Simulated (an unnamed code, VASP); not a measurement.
**Be2Al in VASP and in the unnamed code**

The input INCAR:

```
SYSTEM = Be2Al
ALGO     = Fast           ! electronic algorithm
EDIFF    = 1E-6           ! SCF threshold, eV
EDIFFG   = -0.04          ! ionic threshold
ENCUT    = 600            ! plane-wave cutoff, eV
GGA      = PE             ! functional
IBRION   = 2              ! ionic algorithm
ISIF     = 3              ! what is computed and relaxed
ISMEAR   = 0              ! smearing method
LASPH    = .TRUE.         ! aspherical terms in the spheres
LCHARG   = .FALSE.        ! write CHGCAR
LREAL    = .FALSE.        ! projectors in reciprocal space
LWAVE    = .FALSE.        ! write WAVECAR
NELM     = 100            ! most SCF steps
NSW      = 90             ! ionic steps
PREC     = Accurate       ! precision mode
SIGMA    = 0.1            ! smearing width, eV
```

File KPOINTS:

```
k-points
0
G
  8 8 8
  0 0 0
```

File POSCAR:

```
Be2Al
1.0
   -1.4371940549      1.4371940549      3.5256166659
    1.4371940549     -1.4371940549      3.5256166659
    1.4371940549      1.4371940549     -3.5256166659
Be Al
2 1
Direct
    0.6650000000      0.6650000000      0.0000000000
    0.3350000000      0.3350000000      0.0000000000
    0.0000000000      0.0000000000      0.0000000000
```

Input for the unnamed code:

```yaml
crystal:
  lattice:
    - [-1.4371940549, 1.4371940549, 3.5256166659]
    - [1.4371940549, -1.4371940549, 3.5256166659]
    - [1.4371940549, 1.4371940549, -3.5256166659]
  atoms:
    - { symbol: Be, position: [0.665, 0.665, 0.0] }
    - { symbol: Be, position: [0.335, 0.335, 0.0] }
    - { symbol: Al, position: [0.0, 0.0, 0.0] }
basis:
  ecutwfc: 420
kpoints:
  mp_grid: { grid: [8, 8, 8] }
hamiltonian:
  xc: pbe
scf:
  occupations: { method: gaussian, width: 0.1 }
  lower_state_search: "off"
output:
  forces: true
  stress: true
  eigenvalues: true
relax:
  adjacent_minimum: "off"
  f_tol: 0.04
  max_steps: 70
  cell: { stress_tol: 0.4 }
```

Alike in both runs: task relaxation of cell and atoms; functional PBE; k mesh 8 × 8 × 8; occupations gaussian, width 0.1 eV; no spin polarisation.

```csv
,VASP,unnamed code
version,VASP 6.6.1,unnamed code
potentials or method,"VASP PAW PBE potentials, release 64 (Be, Al), cutoff 600 eV","scalar-relativistic, plane waves, PAW"
valence electrons in the cell,7,7
```

|  | VASP | unnamed code | unnamed code less VASP |
| --- | --- | --- | --- |
| gap on the k mesh at the Fermi level, each at its own relaxed structure (eV) | none | none | - |
| relaxed volume (Å³/atom) | 11.36 | 11.60 | +0.236 |
| relaxed length of the cell vector where the two differ most in proportion (Å) | 4.241 | 4.151 | -0.0901 |

A gap of «none» marks a metal or a gap that the smearing closes.

The k mesh is coarse, so the values compare programs but aren't converged. Noted on VASP's run: the volume moved by over 15 %.

How long it took:

- unnamed code: 12 s of wall time on 1 thread of an Arm Neoverse V1, started by `dft run input.yaml --threads 1 --pin off --max-ram 2560MiB --backend cpu --events-out ev --progress --plain --runs-dir out`.

Each time is that of a single run on a shared host, so it is rough. The unnamed code's time covers its whole relaxation, of 10 steps. The unnamed code was a development build.
